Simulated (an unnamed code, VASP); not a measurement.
# PtSe2 in VASP and in the unnamed code

File POSCAR:

```
PtSe2
1.0
    3.6657583790      0.0000000000      0.0000000000
   -1.8328791895      3.1746398804      0.0000000000
    0.0000000000      0.0000000000     30.0620632936
Pt Se
1 2
Direct
    0.0000000000      0.0000000000      0.2993806484
    0.3333333333      0.6666666667      0.3438908956
    0.6666666667      0.3333333333      0.2548704011
```

The input INCAR.step1:

```
PREC = Accurate
ENCUT = 520
ISMEAR = 0
SIGMA = 0.01
LREAL = F
LASPH = T
NELM = 60
LDIPOL = T
IDIPOL = 3
DIPOL = 0.5 0.5 0.299
NBANDS = 18
GGA = PE
ALGO = Normal
EDIFF = 1E-4
LWAVE = T
LCHARG = F
```

INCAR.step2

```
PREC = Accurate
ENCUT = 520
EDIFF = 1E-7
ISMEAR = 0
SIGMA = 0.01
LREAL = F
LASPH = T
NELM = 60
ALGO = Normal
ISIF = 2
LWAVE = F
LCHARG = F
LDIPOL = T
IDIPOL = 3
DIPOL = 0.5 0.5 0.299
METAGGA = R2SCAN
LMIXTAU = T
NBANDS = 18
ISTART = 1
```

The input KPOINTS:

```
Automatic mesh
0
Gamma
  12 12 1
```

Input for the unnamed code:

```yaml
crystal:
  lattice:
    - [3.665758379, 0.0, 0.0]
    - [-1.8328791895, 3.1746398804, 0.0]
    - [0.0, 0.0, 30.0620632936]
  atoms:
    - { symbol: Pt, position: [0.0, 0.0, 0.2993806484] }
    - { symbol: Se, position: [0.3333333333, 0.6666666667, 0.3438908956] }
    - { symbol: Se, position: [0.6666666667, 0.3333333333, 0.2548704011] }
  periodic: [true, true, false]
kpoints:
  mp_grid: { grid: [12, 12, 1] }
  band_path:
    path:
      - [0.0, 0.0, 0.0]
      - [0.5, 0.0, 0.0]
      - [0.3333333333, 0.3333333333, 0.0]
      - [0.2, 0.0, 0.0]
      - [-0.072917, 0.0, 0.0]
      - [0.0, 0.229167, 0.0]
    npoints: 1
hamiltonian:
  xc: r2scan
scf:
  occupations: { method: fixed }
  n_extra_bands: 4
output:
  forces: true
  stress: true
  eigenvalues: true
```

Change from the starting cell: hydrostatic strain -1.0%.

Alike in both runs: task single point; functional r2SCAN; k mesh 12 × 12 × 1; no spin polarisation.

|  | VASP | unnamed code |
| --- | --- | --- |
| version | VASP 6.6.1 | unnamed code |
| potentials or method | VASP PAW PBE potentials, release 64 (Pt, Se) | plane waves, PAW |
| plane-wave cutoff (eV) | 520 | 500 |
| occupations | gaussian, width 0.01 eV | fixed |
| valence electrons in the cell | 22 | 50 |

VASP gave:

- gap on the k mesh at the Fermi level (eV): 1.56
- rms of the force components (eV/Å): 0.007

Estimate the unnamed code's values.

gap on the k mesh at the Fermi level (eV): 1.58; rms of the force components (eV/Å): 0.002.

VASP's potentials were made for PBE, not for r2SCAN. Atom by atom the forces differ by 0.005 eV/Å (rms over components). VASP's potentials hold 22 valence electrons a cell and the unnamed code's 50, so a difference there can come from the potentials and not from the codes.

Spin-orbit coupling is off throughout.

How long it took:

|  | VASP | unnamed code |
| --- | --- | --- |
| wall time | not given | 11 s |
| run on | 1 core | 4 threads |
| processor | Intel Xeon Platinum 8259CL (Skylake/Cascade Lake) | Arm Neoverse V2 |
| launch command | `mpirun -np 1 vasp_std > vasp.out` | `dft run input.yaml --threads 4 --pin off --max-ram 5529MiB --backend cpu --events-out ev --progress --plain --runs-dir out` |

Each run was timed once on a host shared with other jobs, which can slow it. A time includes anything else that the run computed. The unnamed code was a development build. These times show the scale of the cost.
